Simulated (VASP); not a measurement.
Wanted: the native input for a VASP 6.6.1 run.

- Task: single point
- Functional: PBEsol
- Potentials or basis: VASP PAW PBE potentials, release 64 (Co, Si)
- Cutoff: 520 eV
- k mesh: 10 × 10 × 10
- Occupations: gaussian, width 0.15 eV
- Spin: no spin polarisation
- Dipole correction: no
- Further INCAR settings: ALGO = Normal; EDIFF = 1e-06; NBANDS = 36

The structure of CoSi lies in POSCAR:

```
CoSi
1.0
    4.3858255181      0.0000000000      0.0000000000
    0.0000000000      4.3858255181      0.0000000000
    0.0000000000      0.0000000000      4.3858255181
Co Si
4 4
Direct
    0.1535430791      0.1535430791      0.1535430791
    0.3464569209      0.8464569209      0.6535430791
    0.6535430791      0.3464569209      0.8464569209
    0.8464569209      0.6535430791      0.3464569209
    0.8439158986      0.8439158986      0.8439158986
    0.6560841014      0.1560841014      0.3439158986
    0.3439158986      0.6560841014      0.1560841014
    0.1560841014      0.3439158986      0.6560841014
```

This cell differs from its parent crystal: atoms displaced along a vibrational mode.

These files were run (other wordings do the same):

INCAR

```
SYSTEM = CoSi
  PREC = Accurate
  ENCUT = 520
  EDIFF = 1E-6
  ISMEAR = 0
  SIGMA = 0.15
  LREAL = .FALSE.
  LASPH = .TRUE.
  NELM = 80
  ALGO = Normal
  ISIF = 2
  LWAVE = .FALSE.
  LCHARG = .FALSE.
  GGA = PS
  NBANDS = 36
```

KPOINTS

```
regular mesh
0
G
  10 10 10
  0 0 0
```

Potentials or basis: VASP PAW PBE potentials, release 64 (Co, Si).

The run is started by

```bash
$ cat potpaw_PBE.64/Co/POTCAR potpaw_PBE.64/Si/POTCAR > POTCAR
$ mpirun -np 1 vasp_std > vasp.out
```

It gave:

- Pressure: -0.2 GPa
- Largest force: 0.563 eV/Å
- Band gap on the k mesh: zero (bands 26 and 27 overlap by 0.24 eV)

Caveat: the cell differs from its parent crystal (atoms displaced along a vibrational mode); the PAW data sets were made with another functional, which shifts forces and pressure a little; the run has no spin polarisation.

Run time: 2.2 min on 1 thread of AMD EPYC 9R45 (Zen 5) (shared host), peak memory 0.29 GiB.
